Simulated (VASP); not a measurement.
# PaSb (P-6m2) in VASP: further runs

The runs below take PaSb through single point, with PBEsol.

Everything below comes from runs of VASP 6.6.1. Logs are shortened: lines on timing, memory, paths and dates and some standing lists are left out, and cuts for length are marked.

## Step 1: The cell of the first run

It takes space group P-6m2 (No. 187, hexagonal). The conventional cell has a = 4.453 Å, b = 4.453 Å, c = 4.345 Å, α = 90.00°, β = 90.00°, γ = 120.00°. Within 4.5 Å of Pa (site symmetry -6m2) lie 6 Sb at 3.37 Å and 8 Pa at 4.35 to 4.45 Å. Within 4.5 Å of Sb (site symmetry -6m2) lie 6 Pa at 3.37 Å and 8 Sb at 4.35 to 4.45 Å.

## Step 2: Single point, PBEsol, collinear spin

Contents of INCAR:

```
PREC     = Accurate       # precision mode
ENCUT    = 520            # plane-wave cutoff, eV
EDIFF    = 1E-6           # SCF threshold, eV
ISMEAR   = 0              # smearing method
SIGMA    = 0.05           # smearing width, eV
LREAL    = F              # projectors in reciprocal space
LASPH    = T              # aspherical terms in the spheres
NELM     = 150            # most SCF steps
ALGO     = Normal         # electronic algorithm
ISIF     = 2              # what is computed and relaxed
LWAVE    = F              # write WAVECAR
LCHARG   = F              # write CHGCAR
ISPIN    = 2              # spin polarisation
MAGMOM   = 2 0            # initial moments
LORBIT   = 11             # projections on sites
LMAXMIX  = 6              # l up to which the mixer works
GGA      = PS             # functional
NBANDS   = 20             # bands
```

Contents of KPOINTS:

```
Automatic mesh
0
Gamma
  6 6 4
```

Contents of POSCAR:

```
PaSb
1.0
    4.4525417965      0.0000000000      0.0000000000
   -2.2262708982      3.8560143072      0.0000000000
    0.0000000000      0.0000000000      4.3454601961
Pa Sb
1 1
Direct
    0.0000000000      0.0000000000      0.0000000000
    0.6666666667      0.3333333333      0.5000000000
```

Potentials or basis: VASP PAW PBE potentials, release 64 (Pa, Sb).

Started as:

```bash
$ cat potpaw_PBE.64/Pa/POTCAR potpaw_PBE.64/Sb/POTCAR > POTCAR
$ mpirun -np 1 vasp_std > vasp.out
```

OUTCAR:

```text
PREC = Accurate
   ENCUT = 520
   EDIFF = 1E-6
   ISMEAR = 0
   LREAL = F
   LASPH = T
   NELM = 150
   ISIF = 2
   ISPIN = 2
   LORBIT = 11
   GGA = PS

 ion  position               nearest neighbor table
   1  0.000  0.000  0.000-   2 3.37   2 3.37   2 3.37   2 3.37   2 3.37   2 3.37
   2  0.667  0.333  0.500-   1 3.37   1 3.37   1 3.37   1 3.37   1 3.37   1 3.37

  LATTYP: Found a hexagonal cell.
 ALAT       =     4.4525417965
 C/A-ratio  =     0.9759504559

  Lattice vectors:

 A1 = (   4.4525417965,   0.0000000000,   0.0000000000)
 A2 = (  -2.2262708982,   3.8560143072,   0.0000000000)
 A3 = (   0.0000000000,   0.0000000000,   4.3454601961)

Analysis of symmetry for initial positions (statically):
=====================================================================
 Subroutine PRICEL returns:
 Original cell was already a primitive cell.

 Routine SETGRP: Setting up the symmetry group for a
 hexagonal supercell.

 Subroutine GETGRP returns: Found 12 space group operations
 (whereof 12 operations were pure point group operations)
 out of a pool of 24 trial point group operations.

The static configuration has the point symmetry D_3h.

Analysis of symmetry for dynamics (positions and initial velocities):
=====================================================================
 Subroutine PRICEL returns:
 Original cell was already a primitive cell.

 Routine SETGRP: Setting up the symmetry group for a
 hexagonal supercell.

 Subroutine GETGRP returns: Found 12 space group operations
 (whereof 12 operations were pure point group operations)
 out of a pool of 24 trial point group operations.

The dynamic configuration has the point symmetry D_3h.

Analysis of structural, dynamic, and magnetic symmetry:
=====================================================================
 Subroutine PRICEL returns:
 Original cell was already a primitive cell.

 Routine SETGRP: Setting up the symmetry group for a
 hexagonal supercell.

 Subroutine GETGRP returns: Found 12 space group operations
 (whereof 12 operations were pure point group operations)
 out of a pool of 24 trial point group operations.

The overall configuration has the point symmetry D_3h.

 Subroutine INISYM returns: Found 12 space group operations
 (whereof 12 operations are pure point group operations),
 and found     1 'primitive' translations

----------------------------------------------------------------------------------------

                                     Primitive cell

  volume of cell :      74.6075

  direct lattice vectors                    reciprocal lattice vectors
     4.452541797  0.000000000  0.000000000     0.224590817  0.129667569  0.000000000
    -2.226270898  3.856014307  0.000000000     0.000000000  0.259335137  0.000000000
     0.000000000  0.000000000  4.345460196     0.000000000  0.000000000  0.230125224

  length of vectors
     4.452541797  4.452541796  4.345460196     0.259335137  0.259335137  0.230125224

  position of ions in fractional coordinates (direct lattice)
     0.000000000  0.000000000  0.000000000
     0.666666667  0.333333333  0.500000000

  ion indices of the primitive-cell ions
   primitive index   ion index
                 1           1
                 2           2

----------------------------------------------------------------------------------------

 KPOINTS: Automatic mesh

Automatic generation of k-mesh.
 Grid dimensions read from file:
 generate k-points for:    6    6    4

 Generating k-lattice:

  Cartesian coordinates                     Fractional coordinates (reciprocal lattice)
     0.037431803  0.021611261  0.000000000     0.166666667 -0.000000000  0.000000000
     0.000000000  0.043222523  0.000000000     0.000000000  0.166666667  0.000000000
     0.000000000  0.000000000  0.057531306     0.000000000  0.000000000  0.250000000

  Length of vectors
     0.043222523  0.043222523  0.057531306

  Shift w.r.t. Gamma in fractional coordinates (k-lattice)
     0.000000000  0.000000000  0.000000000

 Subroutine IBZKPT returns following result:
 ===========================================

 Found     21 irreducible k-points:

 Following reciprocal coordinates:
            Coordinates               Weight
  0.000000  0.000000  0.000000      1.000000
  0.166667 -0.000000  0.000000      6.000000
  0.333333  0.000000  0.000000      6.000000
  0.500000 -0.000000  0.000000      3.000000
  0.166667  0.166667  0.000000      6.000000
  0.333333  0.166667  0.000000     12.000000
[... 13 lines left out ...]
  0.333333  0.166667  0.500000     12.000000
  0.333333  0.333333  0.500000      2.000000
   k-points           NKPTS =     21   k-points in BZ     NKDIM =     21   number of bands    NBANDS=     20
   number of dos      NEDOS =    301   number of ions     NIONS =      2
   total plane-waves  NPLWV =  41472
   dimension x,y,z NGX =    36 NGY =   36 NGZ =   32
   dimension x,y,z NGXF=    72 NGYF=   72 NGZF=   64
   ions per type =               1   1
   NGX,Y,Z   is equivalent  to a cutoff of  13.44, 13.44, 12.24 a.u.
   NGXF,Y,Z  is equivalent  to a cutoff of  26.88, 26.88, 24.48 a.u.
 SYSTEM =  unknown system
   PREC   = accura    normal or accurate (medium, high low for compatibility)
   ISTART =      0    job   : 0-new  1-cont  2-samecut
   ICHARG =      2    charge: 1-file 2-atom 10-const
   ISPIN  =      2    spin polarized calculation?
   LNONCOLLINEAR =      F non collinear calculations
   LSORBIT =      F    spin-orbit coupling
   LASPH  =      T    aspherical Exc in radial PAW
   ENCUT  =  520.0 eV  38.22 Ry    6.18 a.u.   8.28  8.28  8.08*2*pi/ulx,y,z
   NELM   =    150;   NELMIN=  2; NELMDL= -5     # of ELM steps
   EDIFF  = 0.1E-05   stopping-criterion for ELM
   LREAL  =      F    real-space projection
   EDIFFG = 0.1E-04   stopping-criterion for IOM
   NSW    =      0    number of steps for IOM
   IBRION =     -1    ionic relax: 0-MD 1-quasi-New 2-CG
   NFREE  =      0    steps in history (QN), initial steepest desc. (CG)
   ISIF   =      2    stress and relaxation
   ISYM   =      2    0-nonsym 1-usesym 2-fastsym
   POTIM  = 0.5000    time-step for ionic-motion
   TEBEG  =    0.0;   TEEND  =   0.0 temperature during run
   PSTRESS=    0.0 pullay stress
   NELECT =      18.0000    total number of electrons
   NUPDOWN=      -1.0000    fix difference up-down
   EMIN   =  10.00;   EMAX   =-10.00  energy-range for DOS
[... 5 lines left out ...]
     AMIX     =   0.40;   BMIX     =  1.00
     AMIX_MAG =   1.60;   BMIX_MAG =  1.00
  volume/ion in A,a.u.               =      37.30       251.74
  Fermi-wavevector in a.u.,A,eV,Ry     =   1.019150  1.925915 14.131924  1.038667
  Thomas-Fermi vector in A             =   2.152648
   LORBIT       =     11    0 simple, 1 ext, 2 COOP (PROOUT), +10 PAW based schemes
   GGA     = PS    functional components
   LHFCALC =     F    Hartree Fock is set to
   AEXX    =    0.0000 exact exchange contribution
   IVDW    =     0    specifies the selected vdW correction
   LEPSILON=     F    determine dielectric tensor
   LRPA    =     F    only Hartree local field effects (RPA)
 spin polarized calculation
 Gauss-broadening in eV      SIGMA  =   0.05
  energy-cutoff  :      520.00
  volume of cell :       74.61
 maximum number of plane-waves:      2034
 NGX is ok and might be reduce to    36
   NGX = 17   NGY = 17   NGZ = 17

 number of electron      18.0000000 magnetization       1.7814370

 Free energy of the ion-electron system (eV)
  ---------------------------------------------------
  ext. energy  EPLUGINS =         0.00000000
  ---------------------------------------------------
  free energy    TOTEN  =       -14.33746999 eV

  energy without entropy =      -14.32515538  energy(sigma->0) =      -14.33131268

 E-fermi :   6.4326     XC(G=0):  -9.5183

 val. band max:        6.4269089909   @ k =   0.5000  -0.0000   0.2500
 cond. band min:       6.4328071675   @ k =   0.5000  -0.0000   0.5000
 fundamental gap:      0.0058981766
 Fermi energy:         6.4325915919

 spin component 1

 k-point     1 :       0.0000    0.0000    0.0000
  band No.  band energies     occupation
      1     -36.5586      1.00000
      2     -12.8055      1.00000
      3     -12.8055      1.00000
      4     -12.7778      1.00000
      5      -3.1380      1.00000
      6       5.0755      1.00000
[... 12 lines left out ...]
     19       8.8262      0.00000
     20      10.1497      0.00000
[... 438 lines left out ...]
 k-point    21 :       0.3333    0.3333    0.5000
  band No.  band energies     occupation
      1     -36.5485      1.00000
      2     -12.9409      1.00000
      3     -12.9249      1.00000
      4     -12.9194      1.00000
      5      -2.0222      1.00000
      6       3.2757      1.00000
[... 12 lines left out ...]
     19      10.0382      0.00000
     20      11.0478      0.00000
 Fermi energy:         6.4325915919

 spin component 2

 k-point     1 :       0.0000    0.0000    0.0000
  band No.  band energies     occupation
      1     -35.8457      1.00000
      2     -12.2090      1.00000
      3     -12.1625      1.00000
      4     -12.1625      1.00000
      5      -3.0922      1.00000
      6       5.3934      1.00000
[... 12 lines left out ...]
     19       9.1933      0.00000
     20      10.6066      0.00000
[... 438 lines left out ...]
 k-point    21 :       0.3333    0.3333    0.5000
  band No.  band energies     occupation
      1     -35.8356      1.00000
      2     -12.3570      1.00000
      3     -12.2989      1.00000
      4     -12.2671      1.00000
      5      -2.0552      1.00000
      6       3.4076      1.00000
[... 12 lines left out ...]
     19      10.6749      0.00000
     20      11.6983      0.00000

------------------------ aborting loop because EDIFF is reached ----------------------------------------

  FORCE on cell =-STRESS in cart. coord.  units (eV):
  Direction    XX          YY          ZZ          XY          YZ          ZX
  --------------------------------------------------------------------------------------
  -------------------------------------------------------------------------------------
  Total       -5.5158611     -5.5158611     -6.5369771     -0.0000000      0.0000000      0.0000000
  in kB     -118.4517508   -118.4517508   -140.3799638     -0.0000000      0.0000000      0.0000000
  external PRESSURE =    -125.7611551 kB  Pullay stress =       0.0000000 kB

 VOLUME and BASIS-vectors are now :
 -----------------------------------------------------------------------------
  energy-cutoff  :      520.00
  volume of cell :       74.61
      direct lattice vectors                 reciprocal lattice vectors
     4.452541797  0.000000000  0.000000000     0.224590817  0.129667569  0.000000000
    -2.226270898  3.856014307  0.000000000     0.000000000  0.259335137  0.000000000
     0.000000000  0.000000000  4.345460196     0.000000000  0.000000000  0.230125224

 POSITION                                       TOTAL-FORCE (eV/Angst)
 -----------------------------------------------------------------------------------
      0.00000      0.00000      0.00000         0.000000     -0.000000      0.000000
      2.22627      1.28534      2.17273         0.000000      0.000000      0.000000
 -----------------------------------------------------------------------------------
    total drift:                               -0.000000      0.000000     -0.000000

  FREE ENERGIE OF THE ION-ELECTRON SYSTEM (eV)
  ---------------------------------------------------
  free  energy   TOTEN  =       -14.3374699857 eV

  energy  without entropy=      -14.3251553832  energy(sigma->0) =      -14.33131268

 total charge

# of ion       s       p       d       f       tot
--------------------------------------------------
    1        2.127   5.817   0.911   1.377  10.233
    2        1.121   1.312   0.017   0.000   2.450
--------------------------------------------------
tot          3.248   7.129   0.929   1.377  12.684

 magnetization (x)

# of ion       s       p       d       f       tot
--------------------------------------------------
    1        0.025   0.027   0.232   1.070   1.355
    2       -0.006  -0.058   0.007   0.000  -0.057
--------------------------------------------------
tot          0.019  -0.030   0.239   1.070   1.298
```

It took 37 s on 1 thread of Intel Xeon 6975P-C (Granite Rapids), shared host; peak memory 0.26 GiB.

Results:

| Quantity | Value |
| --- | --- |
| Free energy | -14.3375 eV |
| Pressure | -12.6 GPa |
| Net moment | 1.78 μB per cell |
| Site moments | Pa +1.35; Sb -0.06 μB |
| Valence electrons inside the program's atomic spheres | Pa 10.23; Sb 2.45 |

Caveat: the k points lie up to 0.36 Å⁻¹ apart; the PAW data sets were made with another functional, which shifts forces and pressure a little; spin-orbit coupling is left out, which moves the levels of the heavy elements.

## Step 3: Single point, PBEsol, collinear spin

This run uses another cell than the first one, of 27.42 Å³/atom.

Edit INCAR of step 2 so:

```diff
@@ -13,3 +13,3 @@
 ISPIN    = 2              # spin polarisation
-MAGMOM   = 2 0            # initial moments
+MAGMOM   = 0.08 0         # initial moments
 LORBIT   = 11             # projections on sites
```

Contents of KPOINTS:

```
Automatic mesh
0
Gamma
  10 10 8
```

Contents of POSCAR:

```
PaSb
1.0
    3.8648951110      0.0000000000      0.0000000000
   -1.9324475555      3.3470973491      0.0000000000
    0.0000000000      0.0000000000      4.2395327404
Pa Sb
1 1
Direct
    0.0000000000      0.0000000000      0.0000000000
    0.6666666667      0.3333333333      0.5000000000
```

Potentials or basis: VASP PAW PBE potentials, release 64 (Pa, Sb).

Started as:

```bash
$ cat potpaw_PBE.64/Pa/POTCAR potpaw_PBE.64/Sb/POTCAR > POTCAR
$ mpirun -np 1 vasp_std > vasp.out
```

Wall time 1.7 min (1 thread of Intel Xeon 6975P-C (Granite Rapids), shared host); peak memory 0.3 GiB.

It converged, with:

```
Free energy                                           : -15.3006 eV
Pressure                                              : 0.1 GPa
Net moment                                            : 0.21 μB per cell
Site moments                                          : Pa +0.18; Sb -0.00 μB
Valence electrons inside the program's atomic spheres : Pa 10.58; Sb 2.59
```

Stress tensor (GPa, compression positive):
```
0.09 0.00 0.00
0.00 0.09 0.00
0.00 0.00 0.22
```

Levels at points of the mesh, in eV from the Fermi level:
Spin up:
```tsv
k point	band 6	band 7	band 8	band 9	band 10	band 11	band 12	band 13
(0.00, 0.00, 0.00)	-1.98	-1.14	-0.99	-0.99	-0.25	0.40	0.40	0.54
(0.50, 0.00, 0.00)	-4.57	-2.78	-1.38	-0.80	0.25	0.28	0.31	0.75
(0.00, 0.00, 0.50)	-5.38	-0.91	-0.91	-0.16	0.11	0.77	0.77	0.90
(0.50, 0.00, 0.50)	-3.47	-3.10	-1.95	0.15	0.33	0.34	0.59	0.77
```
Spin down:
| k point | band 5 | band 6 | band 7 | band 8 | band 9 | band 10 | band 11 | band 12 | band 13 | band 14 |
| --- | --- | --- | --- | --- | --- | --- | --- | --- | --- | --- |
| (0.00, 0.00, 0.00) | -10.71 | -1.91 | -1.10 | -0.95 | -0.95 | -0.14 | 0.48 | 0.48 | 0.64 | 0.64 |
| (0.50, 0.00, 0.00) | -8.58 | -4.55 | -2.76 | -1.31 | -0.76 | 0.33 | 0.40 | 0.40 | 0.82 | 0.99 |
| (0.00, 0.00, 0.50) | -8.62 | -5.33 | -0.87 | -0.87 | -0.05 | 0.19 | 0.87 | 0.87 | 0.98 | 0.98 |
| (0.50, 0.00, 0.50) | -9.06 | -3.43 | -3.08 | -1.93 | 0.22 | 0.43 | 0.44 | 0.69 | 0.84 | 0.90 |

Caveat: a moment this small can come from the mesh or the smearing; the PAW data sets were made with another functional, which shifts forces and pressure a little; spin-orbit coupling is left out, which moves the levels of the heavy elements.
